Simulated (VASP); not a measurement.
MnO: single point with PBE

MnO:

```
CELL_PARAMETERS angstrom
1.54671 0.89300 2.03360
-1.54671 0.89300 2.03360
0.00000 -1.78599 2.03360
ATOMIC_POSITIONS crystal
Mn 0.00000 0.00000 0.00000
O 0.50000 0.50000 0.50000
```

* Program: VASP 6.6.1
* Task: single point
* Functional: PBE
* Potentials or basis: VASP PAW PBE potentials, release 64 (Mn_pv, O)
* Cutoff: 520 eV
* k mesh: 14 × 14 × 14
* Occupations: gaussian, width 0.05 eV
* Spin: no spin polarisation
* Dipole correction: no
* k mesh for the DOS: 21 × 21 × 21
* Occupations for the DOS: tetrahedron
* Further INCAR settings: ALGO = Normal; EDIFF = 1e-06; NBANDS = 16

* Valence electrons inside the program's atomic spheres: Mn 11.75; O 5.02

Levels at points of the mesh, in eV from the Fermi level:
```csv
k point,band 7,band 8,band 9,band 10,band 11,band 12
"(0.00, 0.00, 0.00)",-3.96,-2.51,-2.51,-0.99,-0.76,-0.76
```

Wall time 2.3 min on 1 thread of Intel(R) Xeon(R) Platinum 8259CL CPU @ 2.50GHz (Skylake/Cascade Lake), with other jobs on the host, peak memory 0.33 GiB.

Caveat: an odd number of electrons without spin polarisation forces a metal; a magnetic or distorted state may lie lower; the run has no spin polarisation; semilocal functionals often make such compounds metallic where correlation or magnetic order opens a gap, which also shifts bond lengths. Spin polarisation is off, so any magnetic state and its effect on volume and gap are missing.
